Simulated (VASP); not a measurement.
# W2C2S in VASP: further runs

The runs below take W2C2S through single point, with PBE.

Program: VASP 6.6.1. These are calculated values, not measurements. Logs are shortened: lines on timing, memory, paths and dates and some standing lists are left out, and cuts for length are marked.

### 1 The cell of the first run

The cell holds a slab with vacuum, 5 atoms: a = 2.906 Å, b = 2.907 Å, c = 19.255 Å, α = 90.00°, β = 90.00°, γ = 120.00°.

### 2 Single point, PBE

File INCAR:

```
PREC = Accurate
ENCUT = 520
EDIFF = 1E-6
ISMEAR = -1
SIGMA = 0.1
LREAL = F
LASPH = T
NELM = 120
ALGO = Normal
ISIF = 2
LWAVE = F
LCHARG = F
LDIPOL = T
IDIPOL = 3
DIPOL = 0.5 0.5 0.477
GGA = PE
NBANDS = 29
GGA_COMPAT = F
NELMDL = -8
```

File KPOINTS:

```
regular mesh
0
Gamma
  7 7 1
```

File POSCAR:

```
W2C2S
1.0
    2.9065000000      0.0000000000      0.0000000000
   -1.4532500000      2.5171030000      0.0000000000
    0.0000000000      0.0000000000     19.2549000000
W C S
2 2 1
Direct
    0.0000000000      0.0000000000      0.3142057346
    0.0000000000      0.0000000000      0.4615240796
    0.6666666667      0.3333333333      0.3878649071
    0.6666666667      0.3333333333      0.5351832521
    0.6666666667      0.3333333333      0.6857942654
```

Potentials or basis: VASP PAW PBE potentials, release 64 (W_sv, C, S).

Command:

```sh
$ cat potpaw_PBE.64/W_sv/POTCAR potpaw_PBE.64/C/POTCAR potpaw_PBE.64/S/POTCAR > POTCAR
$ mpirun -np 1 vasp_std > vasp.out
```

OUTCAR:

```text
PREC = Accurate
   ENCUT = 520
   EDIFF = 1E-6
   ISMEAR = -1
   LREAL = F
   LASPH = T
   NELM = 120
   ISIF = 2
   GGA = PE
   NELMDL = -8

 ion  position               nearest neighbor table
   1  0.000  0.000  0.314-   3 2.20   3 2.20   3 2.20   2 2.84
   2  0.000  0.000  0.462-   3 2.20   4 2.20   3 2.20   4 2.20   3 2.20   4 2.20   1 2.84
   3  0.667  0.333  0.388-   2 2.20   1 2.20   2 2.20   1 2.20   2 2.20   1 2.20
   4  0.667  0.333  0.535-   2 2.20   2 2.20   2 2.20
   5  0.667  0.333  0.686-

  LATTYP: Found a hexagonal cell.
 ALAT       =     2.9065000000
 C/A-ratio  =     6.6247720626

  Lattice vectors:

 A1 = (   2.9065000000,   0.0000000000,   0.0000000000)
 A2 = (  -1.4532500000,   2.5171030000,   0.0000000000)
 A3 = (   0.0000000000,   0.0000000000,  19.2549000000)

Analysis of symmetry for initial positions (statically):
=====================================================================
 Subroutine PRICEL returns:
 Original cell was already a primitive cell.

 Routine SETGRP: Setting up the symmetry group for a
 hexagonal supercell.

 Subroutine GETGRP returns: Found  6 space group operations
 (whereof  6 operations were pure point group operations)
 out of a pool of 24 trial point group operations.

The static configuration has the point symmetry C_3v.

Analysis of symmetry for dynamics (positions and initial velocities):
=====================================================================
 Subroutine PRICEL returns:
 Original cell was already a primitive cell.

 Routine SETGRP: Setting up the symmetry group for a
 hexagonal supercell.

 Subroutine GETGRP returns: Found  6 space group operations
 (whereof  6 operations were pure point group operations)
 out of a pool of 24 trial point group operations.

The dynamic configuration has the point symmetry C_3v.

 Subroutine INISYM returns: Found  6 space group operations
 (whereof  6 operations are pure point group operations),
 and found     1 'primitive' translations

----------------------------------------------------------------------------------------

                                     Primitive cell

  volume of cell :     140.8681

  direct lattice vectors                    reciprocal lattice vectors
     2.906500000  0.000000000  0.000000000     0.344056425  0.198641057  0.000000000
    -1.453250000  2.517103000  0.000000000     0.000000000  0.397282114  0.000000000
     0.000000000  0.000000000 19.254900000     0.000000000  0.000000000  0.051934832

  length of vectors
     2.906500000  2.906500142 19.254900000     0.397282133  0.397282114  0.051934832

  position of ions in fractional coordinates (direct lattice)
     0.000000000  0.000000000  0.314205735
     0.000000000  0.000000000  0.461524080
     0.666666667  0.333333333  0.387864907
     0.666666667  0.333333333  0.535183252
     0.666666667  0.333333333  0.685794265

  ion indices of the primitive-cell ions
   primitive index   ion index
                 1           1
                 2           2
                 3           3
                 4           4
                 5           5

----------------------------------------------------------------------------------------

 KPOINTS: regular mesh

Automatic generation of k-mesh.
 Grid dimensions read from file:
 generate k-points for:    7    7    1

 Generating k-lattice:

  Cartesian coordinates                     Fractional coordinates (reciprocal lattice)
     0.049150918  0.028377294  0.000000000     0.142857143 -0.000000000  0.000000000
     0.000000000  0.056754588  0.000000000     0.000000000  0.142857143  0.000000000
     0.000000000  0.000000000  0.051934832     0.000000000  0.000000000  1.000000000

  Length of vectors
     0.056754590  0.056754588  0.051934832

  Shift w.r.t. Gamma in fractional coordinates (k-lattice)
     0.000000000  0.000000000  0.000000000

 Subroutine IBZKPT returns following result:
 ===========================================

 Found      8 irreducible k-points:

 Following reciprocal coordinates:
            Coordinates               Weight
  0.000000  0.000000  0.000000      1.000000
  0.142857  0.000000  0.000000      6.000000
  0.285714  0.000000  0.000000      6.000000
  0.428571  0.000000  0.000000      6.000000
  0.142857  0.142857  0.000000      6.000000
  0.285714  0.142857  0.000000     12.000000
  0.428571  0.142857  0.000000      6.000000
  0.285714  0.285714  0.000000      6.000000
   k-points           NKPTS =      8   k-points in BZ     NKDIM =      8   number of bands    NBANDS=     29
   number of dos      NEDOS =    301   number of ions     NIONS =      5
   total plane-waves  NPLWV =  82944
   dimension x,y,z NGX =    24 NGY =   24 NGZ =  144
   dimension x,y,z NGXF=    48 NGYF=   48 NGZF=  288
   ions per type =               2   2   1
   NGX,Y,Z   is equivalent  to a cutoff of  13.73, 13.73, 12.43 a.u.
   NGXF,Y,Z  is equivalent  to a cutoff of  27.46, 27.46, 24.87 a.u.
 SYSTEM =  unknown system
   PREC   = accura    normal or accurate (medium, high low for compatibility)
   ISTART =      0    job   : 0-new  1-cont  2-samecut
   ICHARG =      2    charge: 1-file 2-atom 10-const
   ISPIN  =      1    spin polarized calculation?
   LNONCOLLINEAR =      F non collinear calculations
   LSORBIT =      F    spin-orbit coupling
   LASPH  =      T    aspherical Exc in radial PAW
   ENCUT  =  520.0 eV  38.22 Ry    6.18 a.u.   5.40  5.40 35.80*2*pi/ulx,y,z
   NELM   =    120;   NELMIN=  2; NELMDL= -8     # of ELM steps
   EDIFF  = 0.1E-05   stopping-criterion for ELM
   LREAL  =      F    real-space projection
   EDIFFG = 0.1E-04   stopping-criterion for IOM
   NSW    =      0    number of steps for IOM
   IBRION =     -1    ionic relax: 0-MD 1-quasi-New 2-CG
   NFREE  =      0    steps in history (QN), initial steepest desc. (CG)
   ISIF   =      2    stress and relaxation
   ISYM   =      2    0-nonsym 1-usesym 2-fastsym
   POTIM  = 0.5000    time-step for ionic-motion
   TEBEG  =    0.0;   TEEND  =   0.0 temperature during run
   PSTRESS=    0.0 pullay stress
   NELECT =      42.0000    total number of electrons
   NUPDOWN=      -1.0000    fix difference up-down
   EMIN   =  10.00;   EMAX   =-10.00  energy-range for DOS
   EFERMI =   0.00;   METHOD = LEGACY
   ISMEAR =    -1;   SIGMA  =   0.10  broadening in eV -4-tet -1-fermi 0-gaus
   EFERMI_NEDOS =   21; number of points for ismear=-14 and -15
   IALGO  =     38    algorithm
   IMIX   =      4    mixing-type and parameters
     AMIX     =   0.40;   BMIX     =  1.00
     AMIX_MAG =   1.60;   BMIX_MAG =  1.00
  volume/ion in A,a.u.               =      28.17       190.12
  Fermi-wavevector in a.u.,A,eV,Ry     =   1.093672  2.066740 16.274177  1.196118
  Thomas-Fermi vector in A             =   2.229962
   LORBIT       =      0    0 simple, 1 ext, 2 COOP (PROOUT), +10 PAW based schemes
   GGA     = PE    functional components
   LHFCALC =     F    Hartree Fock is set to
   AEXX    =    0.0000 exact exchange contribution
   IVDW    =     0    specifies the selected vdW correction
   LEPSILON=     F    determine dielectric tensor
   LRPA    =     F    only Hartree local field effects (RPA)
 non-spin polarized calculation
  energy-cutoff  :      520.00
  volume of cell :      140.87
 maximum number of plane-waves:      3875
 NGX is ok and might be reduce to    24

 dipolmoment           0.000000      0.000000     -0.097793 electrons x Angstroem

 number of electron      42.0000000 magnetization

 dipolmoment           0.000000      0.000000      0.046541 electrons x Angstroem

 Free energy of the ion-electron system (eV)
  ---------------------------------------------------
  ext. energy  EPLUGINS =         0.00000000
  ---------------------------------------------------
  free energy    TOTEN  =       -42.84650587 eV

  energy without entropy =      -42.74926421  energy(sigma->0) =      -42.79788504

 E-fermi :   0.7548     XC(G=0):  -6.7418

 val. band max:        0.5913562547   @ k =   0.4286   0.0000   0.0000
 cond. band min:       0.7557253019   @ k =   0.2857   0.1429   0.0000
 fundamental gap:      0.1643690472
 Fermi energy:         0.7547631392

 k-point     1 :       0.0000    0.0000    0.0000
  band No.  band energies     occupation
      1     -73.2846      2.00000
      2     -72.8947      2.00000
      3     -37.7274      2.00000
      4     -37.1348      2.00000
      5     -37.0357      2.00000
      6     -37.0357      2.00000
[... 21 lines left out ...]
     28       5.4923      0.00000
     29       6.0523      0.00000

 k-point     2 :       0.1429    0.0000    0.0000
  band No.  band energies     occupation
      1     -73.2742      2.00000
      2     -72.8838      2.00000
      3     -37.7034      2.00000
      4     -37.1811      2.00000
      5     -37.1104      2.00000
      6     -37.0693      2.00000
[... 21 lines left out ...]
     28       5.8810      0.00000
     29       6.1444      0.00000

 k-point     3 :       0.2857    0.0000    0.0000
  band No.  band energies     occupation
      1     -73.2509      2.00000
      2     -72.8592      2.00000
      3     -37.6501      2.00000
      4     -37.4967      2.00000
      5     -37.2828      2.00000
      6     -37.1441      2.00000
[... 21 lines left out ...]
     28       6.1282      0.00000
     29       6.4093      0.00000

 k-point     4 :       0.4286    0.0000    0.0000
  band No.  band energies     occupation
      1     -73.2322      2.00000
      2     -72.8394      2.00000
      3     -37.7449      2.00000
      4     -37.6029      2.00000
      5     -37.5435      2.00000
      6     -37.2033      2.00000
[... 21 lines left out ...]
     28       5.8339      0.00000
     29       7.3180      0.00000

 k-point     5 :       0.1429    0.1429    0.0000
  band No.  band energies     occupation
      1     -73.2574      2.00000
      2     -72.8661      2.00000
      3     -37.6645      2.00000
      4     -37.3903      2.00000
      5     -37.1685      2.00000
      6     -37.1448      2.00000
[... 21 lines left out ...]
     28       5.8601      0.00000
     29       6.2937      0.00000

 k-point     6 :       0.2857    0.1429    0.0000
  band No.  band energies     occupation
      1     -73.2364      2.00000
      2     -72.8438      2.00000
      3     -37.6389      2.00000
      4     -37.6057      2.00000
      5     -37.4235      2.00000
      6     -37.2534      2.00000
[... 21 lines left out ...]
     28       6.0315      0.00000
     29       6.9843      0.00000

 k-point     7 :       0.4286    0.1429    0.0000
  band No.  band energies     occupation
      1     -73.2270      2.00000
      2     -72.8339      2.00000
      3     -37.7343      2.00000
      4     -37.5910      2.00000
      5     -37.5329      2.00000
      6     -37.3026      2.00000
[... 21 lines left out ...]
     28       6.5062      0.00000
     29       7.5483      0.00000

 k-point     8 :       0.2857    0.2857    0.0000
  band No.  band energies     occupation
      1     -73.2247      2.00000
      2     -72.8315      2.00000
      3     -37.6370      2.00000
      4     -37.5850      2.00000
      5     -37.4440      2.00000
      6     -37.4298      2.00000
[... 21 lines left out ...]
     28       7.0423      0.00000
     29       7.5430      0.00000

------------------------ aborting loop because EDIFF is reached ----------------------------------------

 vacuum level on the upper side and lower side of the slab       (xc-potential included)         0.351        -0.758

  FORCE on cell =-STRESS in cart. coord.  units (eV):
  Direction    XX          YY          ZZ          XY          YZ          ZX
  --------------------------------------------------------------------------------------
  -------------------------------------------------------------------------------------
  Total       -3.8582414     -3.8582419     -9.2585882      0.0000000      0.0000000     -0.0000000
  in kB      -43.8820995    -43.8821052   -105.3034912      0.0000000      0.0000000     -0.0000000
  external PRESSURE =     -64.3558986 kB  Pullay stress =       0.0000000 kB

 VOLUME and BASIS-vectors are now :
 -----------------------------------------------------------------------------
  energy-cutoff  :      520.00
  volume of cell :      140.87
      direct lattice vectors                 reciprocal lattice vectors
     2.906500000  0.000000000  0.000000000     0.344056425  0.198641057  0.000000000
    -1.453250000  2.517103000  0.000000000     0.000000000  0.397282114  0.000000000
     0.000000000  0.000000000 19.254900000     0.000000000  0.000000000  0.051934832

 POSITION                                       TOTAL-FORCE (eV/Angst)
 -----------------------------------------------------------------------------------
      0.00000      0.00000      6.05000         0.000000     -0.000000      0.756640
      0.00000      0.00000      8.88660         0.000000      0.000000      4.741095
      1.45325      0.83903      7.46830        -0.000000      0.000000     -1.368410
      1.45325      0.83903     10.30490        -0.000000      0.000000     -3.038760
      1.45325      0.83903     13.20490         0.000000      0.000000     -1.090565
 -----------------------------------------------------------------------------------
    total drift:                               -0.000000      0.000001      0.000044

  FREE ENERGIE OF THE ION-ELECTRON SYSTEM (eV)
  ---------------------------------------------------
  free  energy   TOTEN  =       -42.8465058711 eV

  energy  without entropy=      -42.7492642064  energy(sigma->0) =      -42.79788504

 vacuum level on the upper side and lower side of the slab         6.710         5.554
```

Run time: 79 s. Hardware: 1 thread of Intel Xeon 8481C, shared host; peak memory 0.28 GiB.

Results:

* Free energy: -42.8465 eV
* Largest force: 4.741 eV/Å
* Band gap on the k mesh: zero (bands 21 and 22 overlap by 0.86 eV)

Forces in eV/Å, atoms in the order of the input:
```
W    0.000  0.000  0.757
W    0.000  0.000  4.741
C    0.000  0.000 -1.368
C    0.000  0.000 -3.039
S    0.000  0.000 -1.091
```

Caveat: spin-orbit coupling is left out, which moves the levels of the heavy elements.

### 3 Single point, PBE

File INCAR:

```
SYSTEM = W2C2S
  PREC = Accurate
  ENCUT = 520
  EDIFF = 1E-6
  ISMEAR = -1
  SIGMA = 0.1
  LREAL = .False.
  LASPH = .True.
  NELM = 120
  ALGO = Normal
  ISIF = 2
  LWAVE = .False.
  LCHARG = .False.
  LDIPOL = .True.
  IDIPOL = 3
  DIPOL = 0.5 0.5 0.472
  GGA = PE
  NBANDS = 29
  GGA_COMPAT = .False.
  NELMDL = -8
```

File KPOINTS:

```
regular mesh
0
Gamma
  7 7 1
  0 0 0
```

File POSCAR:

```
W2C2S
1.0
    2.9065000000      0.0000000000      0.0000000000
   -1.4532500000      2.5171030000      0.0000000000
    0.0000000000      0.0000000000     19.2549000000
W C S
2 2 1
Direct
    0.0000000000      0.0000000000      0.3064155098
    0.0000000000      0.0000000000      0.4537338548
    0.6666666667      0.3333333333      0.3800746823
    0.6666666667      0.3333333333      0.5273930272
    0.6666666667      0.3333333333      0.6935844902
```

Potentials or basis: VASP PAW PBE potentials, release 64 (W_sv, C, S).

Command:

```sh
$ cat potpaw_PBE.64/W_sv/POTCAR potpaw_PBE.64/C/POTCAR potpaw_PBE.64/S/POTCAR > POTCAR
$ mpirun -np 1 vasp_std > vasp.out
```

Wall time 73 s (1 thread of Intel Xeon (Emerald Rapids), shared host); peak memory 0.28 GiB.

Results (log left out):

```yaml
Free_energy: -42.5939 eV
Largest_force: 5.075 eV/Å
Band_gap_on_the_k_mesh: zero (bands 21 and 22 overlap by 0.88 eV)
```

Forces in eV/Å, atoms in the order of the input:
```
W    0.000  0.000  0.767
W    0.000  0.000  5.075
C    0.000  0.000 -1.496
C    0.000  0.000 -3.723
S    0.000  0.000 -0.623
```

Levels at points of the mesh, in eV from the Fermi level:
```
           k point  band 17  band 18  band 19  band 20  band 21  band 22  band 23  band 24  band 25  band 26
(0.00, 0.00, 0.00)    -1.13    -1.13    -0.90     0.26     0.26     0.64     2.38     2.40     2.40     2.84
```

Caveat: spin-orbit coupling is left out, which moves the levels of the heavy elements.

[end of part 1 of 2]

The gap in the log of VASP goes by the Fermi energy; the results here count the filled bands.